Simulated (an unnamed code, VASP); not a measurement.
# One calculation of ZrRh3, two programs

```
Zr Rh
1.0
     3.87531    0.00000    0.00000
     0.00000    3.87531    0.00000
     0.00000    0.00000    3.87531
Zr Rh
1 3
Cartesian
  0.0000 0.0000 0.0000
  0.0000 1.9377 1.9377
  1.9377 0.0000 1.9377
  1.9377 1.9377 0.0000
```

Alike in both runs: task relaxation of cell and atoms; functional LDA; k mesh 12 × 12 × 12; occupations gaussian, width 0.1 eV; no spin polarisation.

|  | VASP | unnamed code |
| --- | --- | --- |
| version | VASP 6.6.1 | unnamed code |
| potentials or method | VASP PAW LDA potentials, release 64 (Zr_sv, Rh_pv) | scalar-relativistic, plane waves, PAW |
| plane-wave cutoff (eV) | 600 | 420 |
| valence electrons in the cell | 57 | 63 |

The unnamed code gave:

- gap on the k mesh at the Fermi level, each at its own relaxed structure (eV): none
- relaxed volume (Å³/atom): 14.56
- relaxed length of the cell vector where the two differ most in proportion (Å): 3.876

Estimate VASP's values.

gap on the k mesh at the Fermi level, each at its own relaxed structure (eV): none; relaxed volume (Å³/atom): 14.60; relaxed length of the cell vector where the two differ most in proportion (Å): 3.880.

LDA's correlation is that of Perdew and Zunger in VASP and of Perdew and Wang (1992) in the unnamed code. A gap of «none» marks a metal or a gap that the smearing closes. VASP's potentials hold 57 valence electrons a cell and the unnamed code's 63, so a difference there can come from the potentials and not from the codes.

Time and hardware:

- unnamed code: 26 s of wall time on 1 thread of an Intel Xeon Platinum 8488C (Sapphire Rapids), started by `dft run input.yaml --threads 1 --pin off --max-ram 3072MiB --backend cpu --events-out ev --progress --plain --runs-dir out`.

Each time is that of a single run on a host shared with other jobs, which can slow it. The unnamed code's time covers its whole relaxation, of 4 steps. The unnamed code was a development build. These times show the scale of the cost.
